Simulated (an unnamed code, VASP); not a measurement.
# CoBi: VASP beside the unnamed code

INCAR

```
SYSTEM = CoBi
ALGO = Normal
EDIFF = 1E-8
ENCUT = 520
GGA = PE
GGA_COMPAT = .False.
ISIF = 2
ISMEAR = -1
ISPIN = 2
LASPH = .True.
LCHARG = .False.
LEFG = .True.
LMAXMIX = 4
LORBIT = 11
LREAL = .False.
LWAVE = .False.
MAGMOM = 2 0
NBANDS = 23
NELM = 200
PREC = Accurate
SIGMA = 0.05
```

The input KPOINTS:

```
k-points
0
Gamma
  13 13 13
  0 0 0
```

Contents of POSCAR:

```
CoBi
1.0
    0.0000000000      2.7139376789      2.6733305565
    2.7139376789      0.0000000000      2.6733305565
    2.7139376789      2.7139376789      0.0000000000
Co Bi
1 1
Direct
    0.0000000000      0.0000000000      0.0000000000
    0.5000000000      0.5000000000      0.5000000000
```

Input for the unnamed code:

```yaml
crystal:
  lattice:
    - [0.0, 2.7139376789, 2.6733305565]
    - [2.7139376789, 0.0, 2.6733305565]
    - [2.7139376789, 2.7139376789, 0.0]
  atoms:
    - { symbol: Co, position: [0.0, 0.0, 0.0], spin: 2.0 }
    - { symbol: Bi, position: [0.5, 0.5, 0.5] }
magnetization:
  spin_polarized: true
kpoints:
  mp_grid: { grid: [13, 13, 13] }
scf:
  occupations: { method: fermi_dirac, width: 0.05 }
hamiltonian:
  xc: pbe
  pseudopotentials: { kind: paw }
output:
  forces: true
  stress: true
  eigenvalues: true
  efg: { contact_densities: true }
```

Change from the starting cell: z stretched by -1 % at fixed volume, PAW files.

Alike in both runs: task electric field gradients; functional PBE; k mesh 13 × 13 × 13; occupations fermi-dirac, width 0.05 eV; collinear spin.

|  | VASP | unnamed code |
| --- | --- | --- |
| version | VASP 6.6.1 | unnamed code |
| potentials or method | VASP PAW PBE potentials, release 64 (Co, Bi_d) | PAW with the unnamed code's default frozen-core files, scalar-relativistic |
| plane-wave cutoff (eV) | 520 | 420 |
| valence electrons in the cell | 24 | 32 |

|  | VASP | unnamed code | unnamed code less VASP |
| --- | --- | --- | --- |
| pressure (GPa) | 0.0 | 0.0 | +0.07 |
| traceless stress, the component that is largest in VASP (GPa) | 1.22 | 1.22 | +0.001 |
| net moment per atom (μB) | 0.27 | 0.27 | +0.003 |
| size of the moment on the site where the two differ most (μB) | 0.03 | 0.02 | -0.014 |
| size of Vzz on the site where it differs most (V/Å²) | 3.1 | 1.5 | -1.66 |

Site moments also hang on the region over which each program counts them. VASP's potentials hold 24 valence electrons a cell and the unnamed code's 32, so a difference there can come from the potentials and not from the codes.

Spin-orbit coupling is off throughout.
